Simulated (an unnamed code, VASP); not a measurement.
CaB6 in VASP and in the unnamed code

```
Ca B
1.0
     4.13522    0.00000    0.00000
     0.00000    4.13522    0.00000
     0.00000    0.00000    4.13522
Ca B
1 6
Cartesian
  2.0676 2.0676 2.0676
  0.0000 0.0000 1.2328
  0.0000 0.0000 2.9024
  1.2328 0.0000 0.0000
  2.9024 0.0000 0.0000
  0.0000 1.2328 0.0000
  0.0000 2.9024 0.0000
```

Alike in both runs: functional r2SCAN; k mesh 6 × 6 × 6; occupations gaussian, width 0.1 eV; no spin polarisation.

The unnamed code relaxed the structure, and its values are those at the end. VASP's run is a single point on that final structure, the one shown.

|  | VASP | unnamed code |
| --- | --- | --- |
| version | VASP 6.6.1 | unnamed code |
| potentials or method | VASP PAW PBE potentials, release 64 (Ca_sv, B) | scalar-relativistic, plane waves, PAW |
| plane-wave cutoff (eV) | 520 | 500 |
| valence electrons in the cell | 28 | 28 |

```tsv
	VASP	unnamed code	unnamed code less VASP
gap on the k mesh at the Fermi level (eV)	0.07	0.07	+0.004
least direct gap on the mesh (eV)	0.07	0.07	+0.004
pressure (GPa)	0.4	0.1	-0.29
rms of the force components (eV/Å)	0.024	0.010	-0.0134
```

VASP's potentials were made for PBE, not for r2SCAN.

Cost of the runs:

|  | VASP | unnamed code |
| --- | --- | --- |
| wall time | not given | 15 s |
| run on | 1 core | 4 threads |
| processor | Intel Xeon 8259CL | Intel Xeon at 2.5 GHz (Skylake/Cascade Lake) |
| launch command | `mpirun -np 1 vasp_std > vasp.out` | `dft run input.yaml --threads 4 --pin off --max-ram 10240MiB --backend cpu --events-out ev --progress --plain --runs-dir out` |

Each run was timed once on a host shared with other jobs, which can slow it. The unnamed code's time covers its whole relaxation, of 4 steps. The unnamed code was a development build. These times show the scale of the cost.
